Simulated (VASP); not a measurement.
A run of VASP 6.6.1 is set up as follows.

Contents of INCAR:

```
SYSTEM = SiO2
ALGO = Normal ; EDIFF = 1E-6
ENCUT = 520 ; GGA = CA
ISIF = 2 ; ISMEAR = 0
LASPH = .True. ; LCHARG = .True.
LELF = .True. ; LREAL = .False.
LVHAR = .True. ; LWAVE = .False.
NBANDS = 44 ; NELM = 100
PREC = Accurate ; SIGMA = 0.02
```

Contents of KPOINTS:

```
k-points
0
Gamma
  6 6 6
  0 0 0
```

POSCAR

```
SiO2
1.0
   -4.4553296906      4.4553296906      2.6073622167
    4.4553296906     -4.4553296906      2.6073622167
    4.2083236483      4.7023357330     -2.4628085547
Si O
4 8
Direct
    0.1724006395      0.1876783426      0.3538783727
    0.8303491378      0.1841309923      0.0152733144
    0.1696508622      0.8158690077     -0.0152733144
    0.8275993605      0.8123216574      0.6461216273
    0.5000000000      0.5000000000      0.5000000000
    0.0000000000      0.5000000000      0.0000000000
    0.5000000000      0.0000000000      0.0000000000
    0.0000000000      0.0000000000      0.5000000000
    0.0018033815      0.2386192059      0.2366616897
    0.8182409815     -0.0032775575      0.8215396736
    0.1817590185      0.0032775575      0.1784603264
   -0.0018033815      0.7613807941      0.7633383103
```

Potentials or basis: VASP PAW LDA potentials, release 64 (Si, O).

Command:

```console
$ cat potpaw_LDA.64/Si/POTCAR potpaw_LDA.64/O/POTCAR > POTCAR
$ mpirun -np 1 vasp_std > vasp.out
```

Question: Predict the largest force.

Answer: 0.028 eV/Å.

Question: Estimate the band gap on the k mesh.

Answer: 5.30 eV (least direct gap 5.32 eV).

Forces in eV/Å, atoms in the order of the input:
```
Si   0.020  0.020  0.004
Si   0.021 -0.018  0.000
Si  -0.021  0.018  0.000
Si  -0.020 -0.020 -0.004
O    0.000  0.000  0.000
O    0.000  0.000  0.000
O    0.000  0.000  0.000
O    0.000  0.000  0.000
O    0.016  0.000  0.001
O   -0.001  0.005 -0.001
O    0.001 -0.005  0.001
O   -0.016  0.000 -0.001
```

Caveat: the cell differs from its parent crystal (shear of c along a, cell held: +6.0 %, then relaxed in part). A k mesh can miss the band edges.

Run time: the LDA single point behind this (12 atoms in its input) took 14 min on one MPI rank of Intel Xeon Platinum 8488C (Sapphire Rapids). The host was shared with other jobs, which can slow a run.
